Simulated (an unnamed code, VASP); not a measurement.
**SnO in VASP and in the unnamed code**

The input INCAR:

```
  PREC = Accurate
  ENCUT = 1340
  EDIFF = 1E-6
  ISMEAR = -1
  SIGMA = 0.02
  LREAL = F
  LASPH = T
  NELM = 120
  ALGO = Normal
  ISIF = 2
  LWAVE = F
  LCHARG = F
  GGA = PE
  NBANDS = 28
  GGA_COMPAT = F
```

Contents of KPOINTS:

```
regular mesh
0
Gamma
  6 6 6
```

The input POSCAR:

```
SnO
1.0
    3.7167363005      0.0000000000      0.0000000000
    0.0000000000      3.7167363005      0.0000000000
    0.0000000000      0.0000000000      4.6632194833
Sn O
2 2
Direct
    0.0000000000      0.5000000000      0.2499927961
    0.5000000000      0.0000000000      0.7500072039
    0.5000000000      0.5000000000      0.0000000000
    0.0000000000      0.0000000000      0.0000000000
```

Input for the unnamed code:

```yaml
crystal:
  lattice:
    - [3.7167363005, 0.0, 0.0]
    - [0.0, 3.7167363005, 0.0]
    - [0.0, 0.0, 4.6632194833]
  atoms:
    - { symbol: Sn, position: [0.0, 0.5, 0.2499927961] }
    - { symbol: Sn, position: [0.5, 0.0, 0.7500072039] }
    - { symbol: O, position: [0.5, 0.5, 0.0] }
    - { symbol: O, position: [0.0, 0.0, 0.0] }
kpoints:
  mp_grid: { grid: [6, 6, 6] }
  band_path:
    path:
      - [0.0, 0.0, 0.0]
      - [0.0, 0.5, 0.0]
      - [0.5, 0.5, 0.0]
      - [0.0, 0.0, 0.5]
      - [0.0, 0.5, 0.5]
      - [0.5, 0.5, 0.5]
    npoints: 1
hamiltonian:
  xc: pbe
scf:
  occupations: { method: fermi_dirac, width: 0.02 }
  n_extra_bands: 5
output:
  forces: true
  stress: true
  eigenvalues: true
  write_density: true
  write_potential: true
  elf: true
  volumetric_format: npy
```

Change from the starting cell: hydrostatic strain -2.0%.

Alike in both runs: task single point; functional PBE; k mesh 6 × 6 × 6; occupations fermi-dirac, width 0.02 eV; no spin polarisation.

|  | VASP | unnamed code |
| --- | --- | --- |
| version | VASP 6.6.1 | unnamed code |
| potentials or method | VASP PAW PBE potentials, release 64 (Sn_d, O_h) | plane waves, PAW |
| plane-wave cutoff (eV) | 1340 | 420 |
| valence electrons in the cell | 40 | 40 |

The unnamed code gave:

```
pressure (GPa)                                                : 9.6
traceless stress, the component that is largest in VASP (GPa) : -2.47
rms of the force components (eV/Å)                            : 0.210
```

Which values does VASP return?

Pressure (GPa): 9.9; traceless stress, the component that is largest in VASP (GPa): -2.43; rms of the force components (eV/Å): 0.244.

Atom by atom the forces differ by 0.034 eV/Å (rms over components).

Cost of the runs:

- unnamed code: 1.6 s of wall time on 2 threads of an AMD EPYC 7R13 (Zen 3), started by `dft run input.yaml --threads 2 --pin off --max-ram 20275MiB --backend cpu --events-out ev --progress --plain --runs-dir out`.

Each time is that of a single run on a shared host, so it is rough. A time includes anything else that the run computed. The unnamed code was a development build.
